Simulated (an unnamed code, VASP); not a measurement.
## ZrS2 in VASP and in the unnamed code

INCAR

```
PREC = Accurate
ENCUT = 400
EDIFF = 1E-6
ISMEAR = 0
SIGMA = 0.04
LREAL = False
LASPH = True
NELM = 120
ALGO = Normal
ISIF = 2
LWAVE = False
LCHARG = False
LDIPOL = True
IDIPOL = 3
DIPOL = 0.5 0.5 0.619
NBANDS = 19
GGA_COMPAT = False
NELMDL = -8
```

The input KPOINTS:

```
regular mesh
0
Gamma
  12 12 1
```

Contents of POSCAR:

```
ZrS2
1.0
    3.5855948570      0.0000000000      0.0000000000
   -1.7927974285      3.1052162339      0.0000000000
    0.0000000000      0.0000000000     23.7800000000
S Zr
2 1
Direct
    0.3333333333      0.6666666667      0.5576869664
    0.6666666667      0.3333333333      0.6799474469
    0.0000000000      0.0000000000      0.6189462693
```

Input for the unnamed code:

```yaml
crystal:
  lattice:
    - [3.585594857, 0.0, 0.0]
    - [-1.7927974285, 3.1052162339, 0.0]
    - [0.0, 0.0, 23.78]
  atoms:
    - { symbol: S, position: [0.3333333333, 0.6666666667, 0.5576869664] }
    - { symbol: Zr, position: [0.0, 0.0, 0.6189462693] }
    - { symbol: S, position: [0.6666666667, 0.3333333333, 0.6799474469] }
basis:
  ecutwfc: 420
kpoints:
  mp_grid: { grid: [12, 12, 1] }
hamiltonian:
  xc: lda
  pseudopotentials: { kind: paw, paw: { folder: soft_1 } }
scf:
  occupations: { method: gaussian, width: 0.04 }
  n_extra_bands: 7
  max_iter: 160
output:
  forces: true
  eigenvalues: true
  write_density: true
  write_potential: true
  elf: true
  volumetric_format: npy
efield:
  axis: 3
  dipole_correction: true
```

Alike in both runs: task single point; functional LDA; k mesh 12 × 12 × 1; occupations gaussian, width 0.04 eV; no spin polarisation.

```csv
,VASP,unnamed code
version,VASP 6.6.1,unnamed code
potentials or method,"VASP PAW LDA potentials, release 64 (S, Zr_sv)","scalar-relativistic, plane waves, PAW"
plane-wave cutoff (eV),400,420
valence electrons in the cell,24,24
```

The unnamed code gave:

| Property | Result |
| --- | --- |
| gap on the k mesh at the Fermi level (eV) | 0.88 |
| least direct gap on the mesh (eV) | 1.56 |
| rms of the force components (eV/Å) | 0.026 |

Which values does VASP return?

gap on the k mesh at the Fermi level (eV): 0.88; least direct gap on the mesh (eV): 1.55; rms of the force components (eV/Å): 0.022.

The unnamed code warns that its potentials were made for another functional, while VASP's fit it. LDA's correlation is that of Perdew and Zunger in VASP and of Perdew and Wang (1992) in the unnamed code. The unnamed code's warnings: xc potential rough in thin density.

Cost of the runs:

- unnamed code: 7.5 s of wall time on 2 threads of an Intel Xeon Platinum 8259CL (Skylake/Cascade Lake), started by `dft run input.yaml --threads 2 --pin off --max-ram 5120MiB --backend cpu --events-out ev --progress --plain --runs-dir out`.

Each time is that of a single run on a shared host, so it is rough. A run may also have computed things that aren't shown. The unnamed code was a development build. These times show the scale of the cost.
